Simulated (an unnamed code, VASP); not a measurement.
## One calculation of SiC, two programs

```
CELL_PARAMETERS angstrom
-0.01732 2.16886 2.18618
2.16886 -0.01732 2.18618
2.15155 2.15155 0.00000
ATOMIC_POSITIONS crystal
Si 0.99924 0.99924 0.00076
C 0.25076 0.25076 0.24924
```

Change from the starting cell: strained cell.

Alike in both runs: functional LDA; k mesh 10 × 10 × 10; occupations gaussian, width 0.02 eV; no spin polarisation.

The unnamed code relaxed the structure, and its values are those at the end. VASP's run is a single point on that final structure, the one shown.

|  | VASP | unnamed code |
| --- | --- | --- |
| version | VASP 6.6.1 | unnamed code |
| potentials or method | VASP PAW LDA potentials, release 64 (Si, C), cutoff 600 eV | scalar-relativistic, plane waves, PAW |
| valence electrons in the cell | 8 | 8 |

```csv
,VASP,unnamed code,unnamed code less VASP
gap on the k mesh at the Fermi level (eV),1.18,1.19,+0.013
least direct gap on the mesh (eV),4.34,4.36,+0.017
pressure (GPa),-2.8,-3.1,-0.24
```

LDA's correlation is that of Perdew and Zunger in VASP and of Perdew and Wang (1992) in the unnamed code. The unnamed code's warnings: stress scf threshold loose.

Run times:

- unnamed code: 3.3 s of wall time on 4 threads of an Arm Neoverse V2, started by `dft run input.yaml --threads 4 --pin off --max-ram 10240MiB --backend cpu --events-out ev --progress --plain --runs-dir out`.

Each run was timed once on a host shared with other jobs, which can slow it. The unnamed code's time covers its whole relaxation, of 4 steps. The unnamed code was a development build. These times show the scale of the cost.
